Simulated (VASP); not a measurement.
# Be2Ge (Fm-3m) in VASP: further runs

Aim: see how the results for Be2Ge move with the level of theory and the settings. Levels: PBE, HF. Tasks: single point.

All numbers are computed with VASP 6.6.1; they aren't measurements. Logs are shortened: lines on timing, memory, paths and dates and some standing lists are left out, and cuts for length are marked.

**1. The cell of the first run**

The structure is cubic, space group Fm-3m (No. 225). Conventional cell: a = 5.357 Å, b = 5.357 Å, c = 5.357 Å, α = 90.00°, β = 90.00°, γ = 90.00°. Ge (site symmetry m-3m) has 8 Be at 2.32 Å within 3.1 Å. Be (site symmetry -43m) has 4 Ge at 2.32 Å and 6 Be at 2.68 Å within 3.1 Å.

**2. Single point, PBE**

File INCAR:

```
ALGO = Normal ; EDIFF = 1E-6
ENCUT = 600 ; GGA = PE
GGA_COMPAT = F ; ISIF = 2
ISMEAR = -1 ; LASPH = T
LCHARG = T ; LELF = T
LREAL = F ; LVHAR = T
LWAVE = F ; NBANDS = 16
NELM = 120 ; PREC = Accurate
SIGMA = 0.001
```

File KPOINTS:

```
k-points
0
Gamma
  6 6 6
```

File POSCAR:

```
Be2Ge
1.0
    0.0000000000      2.6783040144      2.6783040144
    2.6783040144      0.0000000000      2.6783040144
    2.6783040144      2.6783040144      0.0000000000
Ge Be
1 2
Direct
    0.0000000000      0.0000000000      0.0000000000
    0.2500000000      0.2500000000      0.2500000000
    0.7500000000      0.7500000000      0.7500000000
```

Potentials or basis: VASP PAW PBE potentials, release 64 (Ge_d, Be).

Launch:

```
cat potpaw_PBE.64/Ge_d/POTCAR potpaw_PBE.64/Be/POTCAR > POTCAR
mpirun -np 1 vasp_std > vasp.out
```

OUTCAR:

```text
EDIFF = 1E-6
   ENCUT = 600
   GGA = PE
   ISIF = 2
   ISMEAR = -1
   LASPH = T
   LREAL = F
   NELM = 120
   PREC = Accurate

 ion  position               nearest neighbor table
   1  0.000  0.000  0.000-   3 2.32   3 2.32   3 2.32   2 2.32   3 2.32   2 2.32   2 2.32   2 2.32

   2  0.250  0.250  0.250-   1 2.32   1 2.32   1 2.32   1 2.32
   3  0.750  0.750  0.750-   1 2.32   1 2.32   1 2.32   1 2.32

  LATTYP: Found a face centered cubic cell.
 ALAT       =     5.3566080288

  Lattice vectors:

 A1 = (   0.0000000000,   2.6783040144,   2.6783040144)
 A2 = (   2.6783040144,   0.0000000000,   2.6783040144)
 A3 = (   2.6783040144,   2.6783040144,   0.0000000000)

Analysis of symmetry for initial positions (statically):
=====================================================================
 Subroutine PRICEL returns:
 Original cell was already a primitive cell.

 Routine SETGRP: Setting up the symmetry group for a
 face centered cubic supercell.

 Subroutine GETGRP returns: Found 48 space group operations
 (whereof 48 operations were pure point group operations)
 out of a pool of 48 trial point group operations.

The static configuration has the point symmetry O_h .

Analysis of symmetry for dynamics (positions and initial velocities):
=====================================================================
 Subroutine PRICEL returns:
 Original cell was already a primitive cell.

 Routine SETGRP: Setting up the symmetry group for a
 face centered cubic supercell.

 Subroutine GETGRP returns: Found 48 space group operations
 (whereof 48 operations were pure point group operations)
 out of a pool of 48 trial point group operations.

The dynamic configuration has the point symmetry O_h .

 Subroutine INISYM returns: Found 48 space group operations
 (whereof 48 operations are pure point group operations),
 and found     1 'primitive' translations

----------------------------------------------------------------------------------------

                                     Primitive cell

  volume of cell :      38.4246

  direct lattice vectors                    reciprocal lattice vectors
     0.000000000  2.678304014  2.678304014    -0.186685304  0.186685304  0.186685304
     2.678304014  0.000000000  2.678304014     0.186685304 -0.186685304  0.186685304
     2.678304014  2.678304014  0.000000000     0.186685304  0.186685304 -0.186685304

  length of vectors
     3.787693861  3.787693861  3.787693861     0.323348432  0.323348432  0.323348432

  position of ions in fractional coordinates (direct lattice)
     0.000000000  0.000000000  0.000000000
     0.250000000  0.250000000  0.250000000
     0.750000000  0.750000000  0.750000000

  ion indices of the primitive-cell ions
   primitive index   ion index
                 1           1
                 2           2
                 3           3

----------------------------------------------------------------------------------------

 KPOINTS: k-points

Automatic generation of k-mesh.
 Grid dimensions read from file:
 generate k-points for:    6    6    6

 Generating k-lattice:

  Cartesian coordinates                     Fractional coordinates (reciprocal lattice)
    -0.031114217  0.031114217  0.031114217     0.166666667  0.000000000  0.000000000
     0.031114217 -0.031114217  0.031114217     0.000000000  0.166666667  0.000000000
     0.031114217  0.031114217 -0.031114217     0.000000000  0.000000000  0.166666667

  Length of vectors
     0.053891405  0.053891405  0.053891405

  Shift w.r.t. Gamma in fractional coordinates (k-lattice)
     0.000000000  0.000000000  0.000000000

 Subroutine IBZKPT returns following result:
 ===========================================

 Found     16 irreducible k-points:

 Following reciprocal coordinates:
            Coordinates               Weight
  0.000000  0.000000  0.000000      1.000000
  0.166667  0.000000  0.000000      8.000000
  0.333333  0.000000  0.000000      8.000000
  0.500000  0.000000  0.000000      4.000000
  0.166667  0.166667  0.000000      6.000000
  0.333333  0.166667  0.000000     24.000000
[... 8 lines left out ...]
 -0.333333  0.333333  0.166667     24.000000
 -0.333333  0.500000  0.166667     12.000000
   k-points           NKPTS =     16   k-points in BZ     NKDIM =     16   number of bands    NBANDS=     16
   number of dos      NEDOS =    301   number of ions     NIONS =      3
   total plane-waves  NPLWV =  27000
   dimension x,y,z NGX =    30 NGY =   30 NGZ =   30
   dimension x,y,z NGXF=    60 NGYF=   60 NGZF=   60
   ions per type =               1   2
   NGX,Y,Z   is equivalent  to a cutoff of  13.17, 13.17, 13.17 a.u.
   NGXF,Y,Z  is equivalent  to a cutoff of  26.33, 26.33, 26.33 a.u.
 SYSTEM =  unknown system
   PREC   = accura    normal or accurate (medium, high low for compatibility)
   ISTART =      0    job   : 0-new  1-cont  2-samecut
   ICHARG =      2    charge: 1-file 2-atom 10-const
   ISPIN  =      1    spin polarized calculation?
   LNONCOLLINEAR =      F non collinear calculations
   LSORBIT =      F    spin-orbit coupling
   LASPH  =      T    aspherical Exc in radial PAW
   ENCUT  =  600.0 eV  44.10 Ry    6.64 a.u.   7.56  7.56  7.56*2*pi/ulx,y,z
   NELM   =    120;   NELMIN=  2; NELMDL= -5     # of ELM steps
   EDIFF  = 0.1E-05   stopping-criterion for ELM
   LREAL  =      F    real-space projection
   EDIFFG = 0.1E-04   stopping-criterion for IOM
   NSW    =      0    number of steps for IOM
   IBRION =     -1    ionic relax: 0-MD 1-quasi-New 2-CG
   NFREE  =      0    steps in history (QN), initial steepest desc. (CG)
   ISIF   =      2    stress and relaxation
   ISYM   =      2    0-nonsym 1-usesym 2-fastsym
   POTIM  = 0.5000    time-step for ionic-motion
   TEBEG  =    0.0;   TEEND  =   0.0 temperature during run
   PSTRESS=    0.0 pullay stress
   NELECT =      18.0000    total number of electrons
   NUPDOWN=      -1.0000    fix difference up-down
   EMIN   =  10.00;   EMAX   =-10.00  energy-range for DOS
   EFERMI =   0.00;   METHOD = LEGACY
   ISMEAR =    -1;   SIGMA  =   0.00  broadening in eV -4-tet -1-fermi 0-gaus
   EFERMI_NEDOS =   21; number of points for ismear=-14 and -15
   IALGO  =     38    algorithm
   IMIX   =      4    mixing-type and parameters
     AMIX     =   0.40;   BMIX     =  1.00
     AMIX_MAG =   1.60;   BMIX_MAG =  1.00
  volume/ion in A,a.u.               =      12.81        86.43
  Fermi-wavevector in a.u.,A,eV,Ry     =   1.271440  2.402673 21.994622  1.616559
  Thomas-Fermi vector in A             =   2.404373
   LORBIT       =      0    0 simple, 1 ext, 2 COOP (PROOUT), +10 PAW based schemes
   GGA     = PE    functional components
   LHFCALC =     F    Hartree Fock is set to
   AEXX    =    0.0000 exact exchange contribution
   IVDW    =     0    specifies the selected vdW correction
   LEPSILON=     F    determine dielectric tensor
   LRPA    =     F    only Hartree local field effects (RPA)
 non-spin polarized calculation
  energy-cutoff  :      600.00
  volume of cell :       38.42
 maximum number of plane-waves:      1303
   NGX = 15   NGY = 15   NGZ = 15

 number of electron      18.0000014 magnetization

 Free energy of the ion-electron system (eV)
  ---------------------------------------------------
  ext. energy  EPLUGINS =         0.00000000
  ---------------------------------------------------
  free energy    TOTEN  =       -11.27493119 eV

  energy without entropy =      -11.27493119  energy(sigma->0) =      -11.27493119

 E-fermi :   6.5760     XC(G=0): -10.3835

 val. band max:        6.5201493995   @ k =   0.5000   0.5000   0.0000
 cond. band min:       6.6402052841   @ k =   0.5000   0.5000   0.0000
 fundamental gap:      0.1200558845
 Fermi energy:         6.5760407597

 k-point     1 :       0.0000    0.0000    0.0000
  band No.  band energies     occupation
      1     -18.2487      2.00000
      2     -18.2487      2.00000
      3     -18.2487      2.00000
      4     -18.2015      2.00000
      5     -18.2015      2.00000
      6      -6.2219      2.00000
[... 8 lines left out ...]
     15      13.3056      0.00000
     16      13.3056      0.00000

 k-point     2 :       0.1667    0.0000    0.0000
  band No.  band energies     occupation
      1     -18.2471      2.00000
      2     -18.2462      2.00000
      3     -18.2462      2.00000
      4     -18.2014      2.00000
      5     -18.2014      2.00000
      6      -5.8749      2.00000
[... 8 lines left out ...]
     15      12.5496      0.00000
     16      13.2174      0.00000

 k-point     3 :       0.3333    0.0000    0.0000
  band No.  band energies     occupation
      1     -18.2440      2.00000
      2     -18.2417      2.00000
      3     -18.2417      2.00000
      4     -18.2007      2.00000
      5     -18.2007      2.00000
      6      -4.9015      2.00000
[... 8 lines left out ...]
     15      13.9595      0.00000
     16      14.6672      0.00000

 k-point     4 :       0.5000    0.0000    0.0000
  band No.  band energies     occupation
      1     -18.2425      2.00000
      2     -18.2398      2.00000
      3     -18.2398      2.00000
      4     -18.2000      2.00000
      5     -18.2000      2.00000
      6      -4.0139      2.00000
[... 8 lines left out ...]
     15      16.3463      0.00000
     16      16.5489      0.00000
[... 172 lines left out ...]
 k-point    14 :       0.5000    0.3333    0.1667
  band No.  band energies     occupation
      1     -18.2456      2.00000
      2     -18.2375      2.00000
      3     -18.2338      2.00000
      4     -18.2049      2.00000
      5     -18.1980      2.00000
      6      -4.0931      2.00000
[... 8 lines left out ...]
     15      15.3117      0.00000
     16      16.8150      0.00000

 k-point    15 :      -0.3333    0.3333    0.1667
  band No.  band energies     occupation
      1     -18.2407      2.00000
      2     -18.2402      2.00000
      3     -18.2314      2.00000
      4     -18.2044      2.00000
      5     -18.1988      2.00000
      6      -3.3464      2.00000
[... 8 lines left out ...]
     15      15.0520      0.00000
     16      18.0515      0.00000

 k-point    16 :      -0.3333    0.5000    0.1667
  band No.  band energies     occupation
      1     -18.2461      2.00000
      2     -18.2345      2.00000
      3     -18.2286      2.00000
      4     -18.2071      2.00000
      5     -18.1970      2.00000
      6      -3.0576      2.00000
[... 8 lines left out ...]
     15      15.9989      0.00000
     16      18.4260      0.00000

------------------------ aborting loop because EDIFF is reached ----------------------------------------

  FORCE on cell =-STRESS in cart. coord.  units (eV):
  Direction    XX          YY          ZZ          XY          YZ          ZX
  --------------------------------------------------------------------------------------
  -------------------------------------------------------------------------------------
  Total        0.2013846      0.2013846      0.2013846     -0.0000000     -0.0000000      0.0000000
  in kB        8.3970593      8.3970593      8.3970593     -0.0000000     -0.0000000      0.0000000
  external PRESSURE =       8.3970593 kB  Pullay stress =       0.0000000 kB

 VOLUME and BASIS-vectors are now :
 -----------------------------------------------------------------------------
  energy-cutoff  :      600.00
  volume of cell :       38.42
      direct lattice vectors                 reciprocal lattice vectors
     0.000000000  2.678304014  2.678304014    -0.186685304  0.186685304  0.186685304
     2.678304014  0.000000000  2.678304014     0.186685304 -0.186685304  0.186685304
     2.678304014  2.678304014  0.000000000     0.186685304  0.186685304 -0.186685304

 POSITION                                       TOTAL-FORCE (eV/Angst)
 -----------------------------------------------------------------------------------
      0.00000      0.00000      0.00000        -0.000000     -0.000000     -0.000000
      1.33915      1.33915      1.33915         0.000000      0.000000     -0.000000
      4.01746      4.01746      4.01746        -0.000000     -0.000000      0.000000
 -----------------------------------------------------------------------------------
    total drift:                                0.000000     -0.000000     -0.000000

  FREE ENERGIE OF THE ION-ELECTRON SYSTEM (eV)
  ---------------------------------------------------
  free  energy   TOTEN  =       -11.2749311880 eV

  energy  without entropy=      -11.2749311880  energy(sigma->0) =      -11.27493119
```

It took 15 s on 1 thread of Intel Xeon 8481C, shared host; peak memory 0.17 GiB.

Results:

- Free energy: -11.2749 eV
- Pressure: 0.8 GPa
- Band gap on the k mesh: zero (bands 9 and 10 overlap by 0.60 eV)

Caveat: the structure was generated, so it needn't be the stable form of Be2Ge.

[end of part 1 of 2]

The gap in the log of VASP goes by the Fermi energy; the results here count the filled bands.